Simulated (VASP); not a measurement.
# ZnS (Cm) in VASP: further runs

ZnS is run at these levels: LDA; tasks: single point.

Everything below comes from runs of VASP 6.6.1. Logs are shortened: lines on timing, memory, paths and dates and some standing lists are left out, and cuts for length are marked.

## (1) The cell of the first run

The structure is monoclinic, space group Cm (No. 8). Conventional cell: a = 6.625 Å, b = 3.825 Å, c = 3.825 Å, α = 90.00°, β = 125.26°, γ = 90.00°. Within 3.0 Å of Zn (site symmetry m) lie 4 S at 2.26 to 2.42 Å. Within 3.0 Å of S (site symmetry m) lie 4 Zn at 2.26 to 2.42 Å.

## (2) Single point, LDA

File INCAR:

```
PREC = Accurate ; ENCUT = 520
EDIFF = 1E-6 ; ISMEAR = 0
SIGMA = 0.05 ; LREAL = F
LASPH = T ; NELM = 100
ALGO = Normal ; ISIF = 2
LWAVE = F ; LCHARG = T
GGA = CA ; LELF = T
LVHAR = T ; NBANDS = 16
```

File KPOINTS:

```
regular mesh
0
Gamma
  10 10 10
```

File POSCAR:

```
ZnS
1.0
    0.0000000000      2.7046500000      2.7046500000
    2.7046500000      0.0000000000      2.7046500000
    2.7046500000      2.7046500000      0.0000000000
Zn S
1 1
Direct
    0.0000000000      0.0000000000      0.0000000000
    0.7761441141      0.7500000000      0.7500000000
```

Potentials or basis: VASP PAW LDA potentials, release 64 (Zn, S).

Started as:

```sh
cat potpaw_LDA.64/Zn/POTCAR potpaw_LDA.64/S/POTCAR > POTCAR
mpirun -np 1 vasp_std > vasp.out
```

OUTCAR:

```text
PREC = Accurate
   ENCUT = 520
   EDIFF = 1E-6
   ISMEAR = 0
   LREAL = F
   LASPH = T
   NELM = 100
   ISIF = 2
   GGA = CA

 ion  position               nearest neighbor table
   1  0.000  0.000  0.000-   2 2.26   2 2.34   2 2.34   2 2.42
   2  0.776  0.750  0.750-   1 2.26   1 2.34   1 2.34   1 2.42

  LATTYP: Found a face centered cubic cell.
 ALAT       =     5.4093000000

  Lattice vectors:

 A1 = (   0.0000000000,   2.7046500000,   2.7046500000)
 A2 = (   2.7046500000,   0.0000000000,   2.7046500000)
 A3 = (   2.7046500000,   2.7046500000,   0.0000000000)

Analysis of symmetry for initial positions (statically):
=====================================================================
 Subroutine PRICEL returns:
 Original cell was already a primitive cell.

 Routine SETGRP: Setting up the symmetry group for a
 face centered cubic supercell.

 Subroutine GETGRP returns: Found  2 space group operations
 (whereof  2 operations were pure point group operations)
 out of a pool of 48 trial point group operations.

The static configuration has the point symmetry C_1h.

Analysis of symmetry for dynamics (positions and initial velocities):
=====================================================================
 Subroutine PRICEL returns:
 Original cell was already a primitive cell.

 Routine SETGRP: Setting up the symmetry group for a
 face centered cubic supercell.

 Subroutine GETGRP returns: Found  2 space group operations
 (whereof  2 operations were pure point group operations)
 out of a pool of 48 trial point group operations.

The dynamic configuration has the point symmetry C_1h.

 Subroutine INISYM returns: Found  2 space group operations
 (whereof  2 operations are pure point group operations),
 and found     1 'primitive' translations

----------------------------------------------------------------------------------------

                                     Primitive cell

  volume of cell :      39.5697

  direct lattice vectors                    reciprocal lattice vectors
     0.000000000  2.704650000  2.704650000    -0.184866803  0.184866803  0.184866803
     2.704650000  0.000000000  2.704650000     0.184866803 -0.184866803  0.184866803
     2.704650000  2.704650000  0.000000000     0.184866803  0.184866803 -0.184866803

  length of vectors
     3.824952711  3.824952711  3.824952711     0.320198696  0.320198696  0.320198696

  position of ions in fractional coordinates (direct lattice)
     0.000000000  0.000000000  0.000000000
     0.776144114  0.750000000  0.750000000

  ion indices of the primitive-cell ions
   primitive index   ion index
                 1           1
                 2           2

----------------------------------------------------------------------------------------

 KPOINTS: regular mesh

Automatic generation of k-mesh.
 Grid dimensions read from file:
 generate k-points for:   10   10   10

 Generating k-lattice:

  Cartesian coordinates                     Fractional coordinates (reciprocal lattice)
    -0.018486680  0.018486680  0.018486680     0.100000000  0.000000000  0.000000000
     0.018486680 -0.018486680  0.018486680     0.000000000  0.100000000  0.000000000
     0.018486680  0.018486680 -0.018486680     0.000000000  0.000000000  0.100000000

  Length of vectors
     0.032019870  0.032019870  0.032019870

  Shift w.r.t. Gamma in fractional coordinates (k-lattice)
     0.000000000  0.000000000  0.000000000

 Subroutine IBZKPT returns following result:
 ===========================================

 Found    282 irreducible k-points:

 Following reciprocal coordinates:
            Coordinates               Weight
  0.000000  0.000000  0.000000      1.000000
  0.100000  0.000000  0.000000      2.000000
  0.000000  0.100000  0.000000      4.000000
  0.100000  0.100000  0.100000      2.000000
  0.200000  0.000000  0.000000      2.000000
  0.000000  0.200000  0.000000      4.000000
[... 16 lines left out ...]
  0.200000  0.100000  0.200000      4.000000
  0.100000 -0.100000 -0.100000      2.000000
 [... further k-points ...]
   k-points           NKPTS =    282   k-points in BZ     NKDIM =    282   number of bands    NBANDS=     16
   number of dos      NEDOS =    301   number of ions     NIONS =      2
   total plane-waves  NPLWV =  21952
   dimension x,y,z NGX =    28 NGY =   28 NGZ =   28
   dimension x,y,z NGXF=    56 NGYF=   56 NGZF=   56
   ions per type =               1   1
   NGX,Y,Z   is equivalent  to a cutoff of  12.17, 12.17, 12.17 a.u.
   NGXF,Y,Z  is equivalent  to a cutoff of  24.34, 24.34, 24.34 a.u.
 SYSTEM =  unknown system
   PREC   = accura    normal or accurate (medium, high low for compatibility)
   ISTART =      0    job   : 0-new  1-cont  2-samecut
   ICHARG =      2    charge: 1-file 2-atom 10-const
   ISPIN  =      1    spin polarized calculation?
   LNONCOLLINEAR =      F non collinear calculations
   LSORBIT =      F    spin-orbit coupling
   LASPH  =      T    aspherical Exc in radial PAW
   ENCUT  =  520.0 eV  38.22 Ry    6.18 a.u.   7.11  7.11  7.11*2*pi/ulx,y,z
   NELM   =    100;   NELMIN=  2; NELMDL= -5     # of ELM steps
   EDIFF  = 0.1E-05   stopping-criterion for ELM
   LREAL  =      F    real-space projection
   EDIFFG = 0.1E-04   stopping-criterion for IOM
   NSW    =      0    number of steps for IOM
   IBRION =     -1    ionic relax: 0-MD 1-quasi-New 2-CG
   NFREE  =      0    steps in history (QN), initial steepest desc. (CG)
   ISIF   =      2    stress and relaxation
   ISYM   =      2    0-nonsym 1-usesym 2-fastsym
   POTIM  = 0.5000    time-step for ionic-motion
   TEBEG  =    0.0;   TEEND  =   0.0 temperature during run
   PSTRESS=    0.0 pullay stress
   NELECT =      18.0000    total number of electrons
   NUPDOWN=      -1.0000    fix difference up-down
   EMIN   =  10.00;   EMAX   =-10.00  energy-range for DOS
   EFERMI =   0.00;   METHOD = LEGACY
   ISMEAR =     0;   SIGMA  =   0.05  broadening in eV -4-tet -1-fermi 0-gaus
   EFERMI_NEDOS =   21; number of points for ismear=-14 and -15
   IALGO  =     38    algorithm
   IMIX   =      4    mixing-type and parameters
     AMIX     =   0.40;   BMIX     =  1.00
     AMIX_MAG =   1.60;   BMIX_MAG =  1.00
  volume/ion in A,a.u.               =      19.78       133.51
  Fermi-wavevector in a.u.,A,eV,Ry     =   1.259055  2.379268 21.568210  1.585219
  Thomas-Fermi vector in A             =   2.392634
   LORBIT       =      0    0 simple, 1 ext, 2 COOP (PROOUT), +10 PAW based schemes
   GGA     = CA    functional components
   LHFCALC =     F    Hartree Fock is set to
   AEXX    =    0.0000 exact exchange contribution
   IVDW    =     0    specifies the selected vdW correction
   LEPSILON=     F    determine dielectric tensor
   LRPA    =     F    only Hartree local field effects (RPA)
 non-spin polarized calculation
 Gauss-broadening in eV      SIGMA  =   0.05
  energy-cutoff  :      520.00
  volume of cell :       39.57
 maximum number of plane-waves:      1090
   NGX = 15   NGY = 15   NGZ = 15

 number of electron      18.0000000 magnetization

 Free energy of the ion-electron system (eV)
  ---------------------------------------------------
  ext. energy  EPLUGINS =         0.00000000
  ---------------------------------------------------
  free energy    TOTEN  =        -8.14663646 eV

  energy without entropy =       -8.14663646  energy(sigma->0) =       -8.14663646

 E-fermi :   2.2266     XC(G=0): -10.0252

 val. band max:        1.9747159851   @ k =   0.0000   0.0000   0.0000
 cond. band min:       3.7795459606   @ k =   0.0000   0.0000   0.0000
 fundamental gap:      1.8048299755
 Fermi energy:         2.2266349201

 k-point     1 :       0.0000    0.0000    0.0000
  band No.  band energies     occupation
      1     -11.2007      2.00000
      2      -4.6773      2.00000
      3      -4.6063      2.00000
      4      -4.5339      2.00000
      5      -4.1277      2.00000
      6      -4.1258      2.00000
[... 8 lines left out ...]
     15      13.6362      0.00000
     16      13.6425      0.00000

 k-point     2 :       0.1000    0.0000    0.0000
  band No.  band energies     occupation
      1     -11.1261      2.00000
      2      -4.6656      2.00000
      3      -4.5972      2.00000
      4      -4.5314      2.00000
      5      -4.1283      2.00000
      6      -4.1256      2.00000
[... 8 lines left out ...]
     15      13.1920      0.00000
     16      14.0111      0.00000

 k-point     3 :       0.0000    0.1000    0.0000
  band No.  band energies     occupation
      1     -11.1239      2.00000
      2      -4.6655      2.00000
      3      -4.6007      2.00000
      4      -4.5244      2.00000
      5      -4.1290      2.00000
      6      -4.1269      2.00000
[... 8 lines left out ...]
     15      13.1628      0.00000
     16      13.9870      0.00000

 k-point     4 :       0.1000    0.1000    0.1000
  band No.  band energies     occupation
      1     -11.1217      2.00000
      2      -4.6787      2.00000
      3      -4.5880      2.00000
      4      -4.5192      2.00000
      5      -4.1301      2.00000
      6      -4.1286      2.00000
[... 8 lines left out ...]
     15      13.1291      0.00000
     16      13.9594      0.00000
[... 324 lines left out ...]
 k-point    22 :       0.1000    0.1000   -0.1000
  band No.  band energies     occupation
      1     -10.9331      2.00000
      2      -4.6388      2.00000
      3      -4.5880      2.00000
      4      -4.4933      2.00000
      5      -4.1444      2.00000
      6      -4.1117      2.00000
[... 8 lines left out ...]
     15      13.6506      0.00000
     16      15.0906      0.00000

 k-point    23 :       0.2000    0.1000    0.2000
  band No.  band energies     occupation
      1     -10.9269      2.00000
      2      -4.6656      2.00000
      3      -4.5598      2.00000
      4      -4.4807      2.00000
      5      -4.1477      2.00000
      6      -4.1164      2.00000
[... 8 lines left out ...]
     15      13.5627      0.00000
     16      15.0602      0.00000

 k-point    24 :       0.1000   -0.1000   -0.1000
  band No.  band energies     occupation
      1     -10.9369      2.00000
      2      -4.6525      2.00000
      3      -4.5595      2.00000
      4      -4.5154      2.00000
      5      -4.1431      2.00000
      6      -4.1090      2.00000
[... 8 lines left out ...]
     15      13.6998      0.00000
     16      15.0866      0.00000

 [... further k-points ...]

------------------------ aborting loop because EDIFF is reached ----------------------------------------

  FORCE on cell =-STRESS in cart. coord.  units (eV):
  Direction    XX          YY          ZZ          XY          YZ          ZX
  --------------------------------------------------------------------------------------
  -------------------------------------------------------------------------------------
  Total       -1.0166024     -1.0530353     -1.0530353      0.3239554      0.1012949      0.3239554
  in kB      -41.1621933    -42.6373586    -42.6373586     13.1169405      4.1014262     13.1169403
  external PRESSURE =     -42.1456369 kB  Pullay stress =       0.0000000 kB

 VOLUME and BASIS-vectors are now :
 -----------------------------------------------------------------------------
  energy-cutoff  :      520.00
  volume of cell :       39.57
      direct lattice vectors                 reciprocal lattice vectors
     0.000000000  2.704650000  2.704650000    -0.184866803  0.184866803  0.184866803
     2.704650000  0.000000000  2.704650000     0.184866803 -0.184866803  0.184866803
     2.704650000  2.704650000  0.000000000     0.184866803  0.184866803 -0.184866803

 POSITION                                       TOTAL-FORCE (eV/Angst)
 -----------------------------------------------------------------------------------
      0.00000      0.00000      0.00000         0.108490      0.388633      0.388633
      4.05697      4.12769      4.12769        -0.108490     -0.388633     -0.388633
 -----------------------------------------------------------------------------------
    total drift:                                0.000010      0.000018      0.000018

  FREE ENERGIE OF THE ION-ELECTRON SYSTEM (eV)
  ---------------------------------------------------
  free  energy   TOTEN  =        -8.1466364622 eV

  energy  without entropy=       -8.1466364622  energy(sigma->0) =       -8.14663646
```

It took 52 s on 1 thread of Intel Xeon 6975P-C (Granite Rapids), shared host; peak memory 0.28 GiB.

What came out:

```
Free energy            : -8.1466 eV
Pressure               : -4.2 GPa
Largest force          : 0.560 eV/Å
Band gap on the k mesh : 1.80 eV
```

Forces in eV/Å, atoms in the order of the input:
```
Zn   0.108  0.389  0.389
S   -0.108 -0.389 -0.389
```

Stress tensor (GPa, compression positive):
```
-4.12  1.31  1.31
 1.31 -4.26  0.41
 1.31  0.41 -4.26
```

Caveat: the cell differs from its parent crystal (all S atoms moved -0.100 Å, as atom 2 towards its neighbour atom 2 (S) at 3.825 Å); the cell stands under tension.

## (3) Single point, LDA

File INCAR:

```
SYSTEM = ZnS
ALGO = Normal ; EDIFF = 1E-6
ENCUT = 520 ; ISIF = 2
ISMEAR = 0 ; LASPH = .True.
LCHARG = .False. ; LREAL = .False.
LWAVE = .False. ; NBANDS = 16
NELM = 80 ; PREC = Accurate
SIGMA = 0.05
```

File KPOINTS:

```
k-points
0
Gamma
  10 10 10
  0 0 0
```

Edit POSCAR of step 2 so:

```diff
@@ -9,2 +9,2 @@
     0.0000000000      0.0000000000      0.0000000000
-    0.7761441141      0.7500000000      0.7500000000
+    0.7303919144      0.7500000000      0.7500000000
```

Potentials or basis: VASP PAW LDA potentials, release 64 (Zn, S).

Started as:

```sh
cat potpaw_LDA.64/Zn/POTCAR potpaw_LDA.64/S/POTCAR > POTCAR
mpirun -np 1 vasp_std > vasp.out
```

OUTCAR:

```text
SYSTEM = ZnS
   EDIFF = 1E-6
   ENCUT = 520
   ISIF = 2
   ISMEAR = 0
   LASPH = .True.
   LREAL = .False.
   NELM = 80
   PREC = Accurate

 ion  position               nearest neighbor table
   1  0.000  0.000  0.000-   2 2.28   2 2.34   2 2.34   2 2.40
   2  0.730  0.750  0.750-   1 2.28   1 2.34   1 2.34   1 2.40

  LATTYP: Found a face centered cubic cell.
 ALAT       =     5.4093000000

  Lattice vectors:

 A1 = (   0.0000000000,   2.7046500000,   2.7046500000)
[... 642 lines left out ...]
------------------------ aborting loop because EDIFF is reached ----------------------------------------

  FORCE on cell =-STRESS in cart. coord.  units (eV):
  Direction    XX          YY          ZZ          XY          YZ          ZX
  --------------------------------------------------------------------------------------
  -------------------------------------------------------------------------------------
  Total       -1.0623718     -1.0824790     -1.0824790     -0.2401781      0.0570516     -0.2401781
  in kB      -43.0153931    -43.8295322    -43.8295322     -9.7248006      2.3100164     -9.7248007
  external PRESSURE =     -43.5581525 kB  Pullay stress =       0.0000000 kB

 VOLUME and BASIS-vectors are now :
 -----------------------------------------------------------------------------
  energy-cutoff  :      520.00
  volume of cell :       39.57
      direct lattice vectors                 reciprocal lattice vectors
     0.000000000  2.704650000  2.704650000    -0.184866803  0.184866803  0.184866803
     2.704650000  0.000000000  2.704650000     0.184866803 -0.184866803  0.184866803
     2.704650000  2.704650000  0.000000000     0.184866803  0.184866803 -0.184866803

 POSITION                                       TOTAL-FORCE (eV/Angst)
 -----------------------------------------------------------------------------------
      0.00000      0.00000      0.00000         0.060850     -0.289243     -0.289243
      4.05697      4.00394      4.00394        -0.060850      0.289243      0.289243
 -----------------------------------------------------------------------------------
    total drift:                                0.000009     -0.000066     -0.000066

  FREE ENERGIE OF THE ION-ELECTRON SYSTEM (eV)
  ---------------------------------------------------
  free  energy   TOTEN  =        -8.1586120967 eV

  energy  without entropy=       -8.1586120967  energy(sigma->0) =       -8.15861210
```

stdout:

```text
POSCAR found type information on POSCAR ZnS
 POSCAR found :  2 types and       2 ions
 scaLAPACK will be used
 LDA part: xc-table for (Slater(with rela. corr.)+CA(PZ))
 , standard interpolation
 POSCAR, INCAR and KPOINTS ok, starting setup
 FFT: planning ... GRIDC
 FFT: planning ... GRID_SOFT
 FFT: planning ... GRID
 WAVECAR not read
 entering main loop
```

It took 51 s on 1 thread of Intel Xeon 6975P-C (Granite Rapids), shared host; peak memory 0.27 GiB.

What came out:

```yaml
Free_energy: -8.1586 eV
Pressure: -4.4 GPa
Largest_force: 0.414 eV/Å
Band_gap_on_the_k_mesh: 1.82 eV
```

Forces on the atoms (eV/Å):
```
Zn   0.061 -0.289 -0.289
S   -0.061  0.289  0.289
```

Caveat: the cell differs from its parent crystal (all S atoms moved +0.075 Å, as atom 2 towards its neighbour atom 2 (S) at 3.825 Å); the cell stands under tension.
